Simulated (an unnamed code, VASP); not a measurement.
Two plane-wave programs on LiTiH3

File INCAR:

```
SYSTEM = LiTiH3
PREC     = Accurate       ! precision mode
ENCUT    = 600            ! plane-wave cutoff, eV
EDIFF    = 1E-7           ! SCF threshold, eV
ISMEAR   = 0              ! smearing method
SIGMA    = 0.1            ! smearing width, eV
LREAL    = .FALSE.        ! projectors in reciprocal space
LASPH    = .TRUE.         ! aspherical terms in the spheres
NELM     = 60             ! most SCF steps
ALGO     = Normal         ! electronic algorithm
ISIF     = 3              ! what is computed and relaxed
LWAVE    = .FALSE.        ! write WAVECAR
LCHARG   = .FALSE.        ! write CHGCAR
GGA      = PE             ! functional
IBRION   = 2              ! ionic algorithm
NSW      = 90             ! ionic steps
EDIFFG   = -0.04          ! ionic threshold
```

KPOINTS

```
regular mesh
0
G
  4 4 4
  0 0 0
```

File POSCAR:

```
LiTiH3
1.0
   -2.9095928100      2.9095928100      4.1147856100
    2.9095928100     -2.9095928100      4.1147856100
    2.9095928100      2.9095928100     -4.1147856100
Li Ti H
2 2 6
Direct
    0.7500000000      0.2500000000      0.5000000000
    0.2500000000      0.7500000000      0.5000000000
    0.5000000000      0.5000000000      0.0000000000
    0.0000000000      0.0000000000      0.0000000000
    0.2739757900      0.7739757900      0.0479515800
    0.7739757900      0.7260242100      0.5000000000
    0.7500000000      0.7500000000      0.0000000000
    0.7260242100      0.2260242100      0.9520484200
    0.2260242100      0.2739757900      0.5000000000
    0.2500000000      0.2500000000      0.0000000000
```

Input for the unnamed code:

```yaml
crystal:
  lattice:
    - [-2.90959281, 2.90959281, 4.11478561]
    - [2.90959281, -2.90959281, 4.11478561]
    - [2.90959281, 2.90959281, -4.11478561]
  atoms:
    - { symbol: Li, position: [0.75, 0.25, 0.5] }
    - { symbol: Li, position: [0.25, 0.75, 0.5] }
    - { symbol: Ti, position: [0.5, 0.5, 0.0] }
    - { symbol: Ti, position: [0.0, 0.0, 0.0] }
    - { symbol: H, position: [0.27397579, 0.77397579, 0.04795158] }
    - { symbol: H, position: [0.77397579, 0.72602421, 0.5] }
    - { symbol: H, position: [0.75, 0.75, 0.0] }
    - { symbol: H, position: [0.72602421, 0.22602421, 0.95204842] }
    - { symbol: H, position: [0.22602421, 0.27397579, 0.5] }
    - { symbol: H, position: [0.25, 0.25, 0.0] }
basis:
  ecutwfc: 420
kpoints:
  mp_grid: { grid: [4, 4, 4] }
hamiltonian:
  xc: pbe
scf:
  occupations: { method: gaussian, width: 0.1 }
  lower_state_search: "off"
output:
  forces: true
  stress: true
  eigenvalues: true
relax:
  adjacent_minimum: "off"
  f_tol: 0.04
  max_steps: 70
  cell: { stress_tol: 0.4 }
```

Alike in both runs: task relaxation of cell and atoms; functional PBE; k mesh 4 × 4 × 4; occupations gaussian, width 0.1 eV; no spin polarisation.

|  | VASP | unnamed code |
| --- | --- | --- |
| version | VASP 6.6.1 | unnamed code |
| potentials or method | VASP PAW PBE potentials, release 64 (Li_sv, Ti_sv, H) | scalar-relativistic, plane waves, PAW |
| plane-wave cutoff (eV) | 600 | 420 |
| valence electrons in the cell | 36 | 36 |

|  | VASP | unnamed code | unnamed code less VASP |
| --- | --- | --- | --- |
| gap on the k mesh at the Fermi level, each at its own relaxed structure (eV) | none | none | - |
| relaxed volume (Å³/atom) | 8.80 | 8.82 | +0.021 |
| relaxed length of the cell vector where the two differ most in proportion (Å) | 5.031 | 5.032 | +0.0012 |

A gap of «none» marks a metal or a gap that the smearing closes.

The k mesh is coarse, so the values compare programs but aren't converged. Noted on VASP's run: the cutoff is under 1.25 times that of the potentials, so the pressure is a little rough; the volume moved by over 15 %.

Time and hardware:

|  | unnamed code | VASP |
| --- | --- | --- |
| wall time | 16 s | not given |
| run on | 1 thread | 1 core |
| processor | Intel Xeon 6975P-C (Granite Rapids) | Intel Xeon Platinum 8488C (Sapphire Rapids) |
| launch command | `dft run input.yaml --threads 1 --pin off --max-ram 2048MiB --backend cpu --events-out ev --progress --plain --runs-dir out` | `mpirun -np 1 vasp_std > vasp.out` |

Each time is that of a single run on a shared host, so it is rough. The unnamed code's time covers its whole relaxation, of 9 steps. The unnamed code was a development build. These times show the scale of the cost.
